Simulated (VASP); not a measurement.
A run of VASP 6.6.1 is set up as follows.

File INCAR:

```
SYSTEM = CaF2
PREC = Accurate
ENCUT = 660
EDIFF = 1E-8
ISMEAR = 0
SIGMA = 0.01
LREAL = .FALSE.
LASPH = .TRUE.
NELM = 120
ALGO = Normal
ISIF = 3
LWAVE = .FALSE.
LCHARG = .TRUE.
METAGGA = R2SCAN
LMIXTAU = .TRUE.
IBRION = 6
NFREE = 2
POTIM = 0.015
NSW = 1
GGA_COMPAT = .FALSE.
KPAR = 4
```

KPOINTS

```
Automatic mesh
0
G
  8 8 8
  0 0 0
```

The input POSCAR:

```
CaF2
1.0
    0.0000000000      2.7096196622      2.7096196622
    2.7096196622      0.0000000000      2.7096196622
    2.7096196622      2.7096196622      0.0000000000
Ca F
1 2
Direct
    0.0000000000      0.0000000000      0.0000000000
    0.2500000000      0.2500000000      0.2500000000
    0.7500000000      0.7500000000      0.7500000000
```

Potentials or basis: VASP PAW PBE potentials, release 64 (Ca_sv, F).

Launch:

```sh
$ cat potpaw_PBE.64/Ca_sv/POTCAR potpaw_PBE.64/F/POTCAR > POTCAR
$ mpirun -np 4 vasp_std > vasp.out
```

(1) What does it give for the elastic constants C11, C12, C44?

(2) Estimate the Voigt bulk modulus.

(3) What does it give for the highest phonon frequency at Γ, LO-TO splitting left out?

Answers

(1) 181, 57, 38 GPa.

(2) 98 GPa.

(3) 337 cm⁻¹.

Note on the elastic constants: the cell is under a pressure of 1.5 GPa, the mean of the first three numbers on the first "in kB" line of OUTCAR. VASP's IBRION = 6 tables leave the pressure out of the nine constants of the upper-left block (C11, C12, …, C33). This is a convention, and it matters only for a stressed cell: the moduli and the test of stability need the slopes of stress against strain, which include it. So 1.5 GPa was added to those nine, and the others, such as C44, are unchanged. That makes C11 181 GPa in place of 179, and the Voigt bulk modulus 98 GPa in place of 96.

Caveat: the cell is under stress, which shifts elastic constants; the PAW data sets were made with another functional, which shifts forces and pressure a little.

The r2SCAN elastic-constant run behind this (3 atoms in its input) took 30 min of wall time on 4 MPI ranks of virtual AMD Turin. The host was shared with other jobs.
